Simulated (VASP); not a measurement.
Input of a VASP 6.6.1 run:

Contents of INCAR:

```
SYSTEM = TmI4
PREC     = Accurate       ! precision mode
ENCUT    = 500            ! plane-wave cutoff, eV
EDIFF    = 1E-7           ! SCF threshold, eV
ISMEAR   = 0              ! smearing method
SIGMA    = 0.2            ! smearing width, eV
LREAL    = .FALSE.        ! projectors in reciprocal space
LASPH    = .TRUE.         ! aspherical terms in the spheres
NELM     = 200            ! most SCF steps
ALGO     = Normal         ! electronic algorithm
ISIF     = 3              ! what is computed and relaxed
LWAVE    = .FALSE.        ! write WAVECAR
LCHARG   = .FALSE.        ! write CHGCAR
GGA      = PE             ! functional
IBRION   = 2              ! ionic algorithm
NSW      = 36             ! ionic steps
EDIFFG   = -0.08          ! ionic threshold
GGA_COMPAT= .FALSE.      
NELMIN   = 4            
LMAXMIX  = 6              ! l up to which the mixer works
```

Contents of KPOINTS:

```
regular mesh
0
G
  3 3 2
  0 0 0
```

POSCAR

```
TmI4
1.0
    6.2466348500      0.0000000000      0.0000000000
   -3.1233174200      5.4097444600      0.0000000000
    0.0000000000      0.0000000000     11.7542493200
Tm I
2 8
Direct
    0.3333333300      0.6666666700      0.2500000000
    0.6666666700      0.3333333300      0.7500000000
    0.5000000000      0.0000000000      0.0000000000
    0.0000000000      0.5000000000      0.0000000000
    0.5000000000      0.5000000000      0.0000000000
    0.5000000000      0.0000000000      0.5000000000
    0.0000000000      0.5000000000      0.5000000000
    0.5000000000      0.5000000000      0.5000000000
    0.3333333300      0.6666666700      0.7500000000
    0.6666666700      0.3333333300      0.2500000000
```

Potentials or basis: VASP PAW PBE potentials, release 64 (Tm_3, I), 4f in core.

Run with:

```sh
$ cat potpaw_PBE.64/Tm_3/POTCAR potpaw_PBE.64/I/POTCAR > POTCAR
$ mpirun -np 1 vasp_std > vasp.out
```

Q: Estimate the relaxed volume.

A: 47.20 Å³/atom.

Q: What does it give for the space group after relaxing (to 0.1 Å)?

A: P6_3/mmc (No. 194).

Q: Predict the band gap on the k mesh.

A: Zero (bands 37 and 38 overlap by 1.34 eV).

Q: What does it give for the relaxed cell?

A: a = 6.541 Å, b = 6.541 Å, c = 12.740 Å, α = 90.00°, β = 90.00°, γ = 120.00°.

Final structure:
```yaml
crystal:
  lattice:
    - [6.54082, 0.00000, 0.00000]
    - [-3.27041, 5.66451, 0.00000]
    - [0.00000, 0.00000, 12.74004]
  atoms:
    - { symbol: Tm, position: [0.33333, 0.66667, 0.25000] }
    - { symbol: Tm, position: [0.66667, 0.33333, 0.75000] }
    - { symbol: I, position: [0.50000, 0.00000, 0.00000] }
    - { symbol: I, position: [0.00000, 0.50000, 0.00000] }
    - { symbol: I, position: [0.50000, 0.50000, 0.00000] }
    - { symbol: I, position: [0.50000, 0.00000, 0.50000] }
    - { symbol: I, position: [0.00000, 0.50000, 0.50000] }
    - { symbol: I, position: [0.50000, 0.50000, 0.50000] }
    - { symbol: I, position: [0.33333, 0.66667, 0.75000] }
    - { symbol: I, position: [0.66667, 0.33333, 0.25000] }
```

Caveat: the k points lie up to 0.37 Å⁻¹ apart in the final cell, too coarse for converged energies and pressures of a metal; the volume moved by over 15 % at a fixed basis, so the end points are rough; spin-orbit coupling is left out, which moves the levels of the heavy elements; the 4f electrons are frozen in the core, so they carry no moment and show no levels; the run has no spin polarisation. Spin polarisation is off, so any magnetic state and its effect on volume and gap are missing.

Cost: the PBE cell relaxation behind this (10 atoms in its input) took 10 min of wall time on one MPI rank of Intel Xeon Platinum 8375C (Ice Lake). The host was shared with other jobs, which can slow a run.
